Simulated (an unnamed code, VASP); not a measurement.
# One calculation of P, two programs

File INCAR:

```
SYSTEM = P
ALGO     = Normal         ! electronic algorithm
EDIFF    = 1E-7           ! SCF threshold, eV
EDIFFG   = -0.01          ! ionic threshold
ENCUT    = 600            ! plane-wave cutoff, eV
GGA      = CA             ! functional
IBRION   = 2              ! ionic algorithm
ISIF     = 3              ! what is computed and relaxed
ISMEAR   = -1             ! smearing method
LASPH    = .True.         ! aspherical terms in the spheres
LCHARG   = .False.        ! write CHGCAR
LREAL    = .False.        ! projectors in reciprocal space
LWAVE    = .False.        ! write WAVECAR
NELM     = 80             ! most SCF steps
NSW      = 80             ! ionic steps
PREC     = Accurate       ! precision mode
SIGMA    = 0.1            ! smearing width, eV
```

File KPOINTS:

```
k-points
0
Gamma
  12 12 12
  0 0 0
```

Contents of POSCAR:

```
P
1.0
    2.5427581381      0.0000000000      0.0000000000
    0.0000000000      2.5427581381      0.0000000000
    0.0000000000      0.0000000000      2.5427581381
P
1
Direct
    0.0000000000      0.0000000000      0.0000000000
```

Input for the unnamed code:

```yaml
crystal:
  lattice:
    - [2.5427581381, 0.0, 0.0]
    - [0.0, 2.5427581381, 0.0]
    - [0.0, 0.0, 2.5427581381]
  atoms:
    - { symbol: P, position: [0.0, 0.0, 0.0] }
hamiltonian:
  xc: lda
  pseudopotentials:
    kind: paw
    paw:
      P: "pseudopotentials/P.paw"
basis:
  ecutwfc: 420
  fft_grid_basis: typed
kpoints:
  mp_grid: { grid: [12, 12, 12], shift: [0, 0, 0] }
magnetization:
  spin_polarized: false
scf:
  occupations: { method: fermi_dirac, width: 0.1 }
relax:
  max_steps: 60
  f_tol: 0.01
  cell: {}
```

Alike in both runs: task relaxation of cell and atoms; functional LDA; k mesh 12 × 12 × 12; occupations fermi-dirac, width 0.1 eV; no spin polarisation.

```csv
,VASP,unnamed code
version,VASP 6.6.1,unnamed code
potentials or method,"VASP PAW LDA potentials, release 64 (P), cutoff 600 eV","plane waves (420 eV) with PAW, scalar-relativistic"
valence electrons in the cell,5,5
```

|  | VASP | unnamed code | unnamed code less VASP |
| --- | --- | --- | --- |
| relaxed volume (Å³/atom) | 13.93 | 13.95 | +0.026 |
| relaxed cell length with the largest relative difference (Å) | 2.406 | 2.407 | +0.0015 |

The unnamed code warns that its potentials were made for another functional, while VASP's fit it. LDA's correlation is that of Perdew and Zunger in VASP and of Perdew and Wang (1992) in the unnamed code.

Noted on VASP's run: the volume moved by over 15 %.

Cost of the runs:

- unnamed code: 2 s of wall time on 2 threads of an Arm Neoverse V2, started by `dft run input.yaml --threads 2 --pin off --max-ram 5120MiB --backend cpu --events-out ev --progress --plain --runs-dir out`.

Each run was timed once on a shared host, so it is rough. The unnamed code's time covers its whole relaxation, of 6 steps. The unnamed code was a development build.
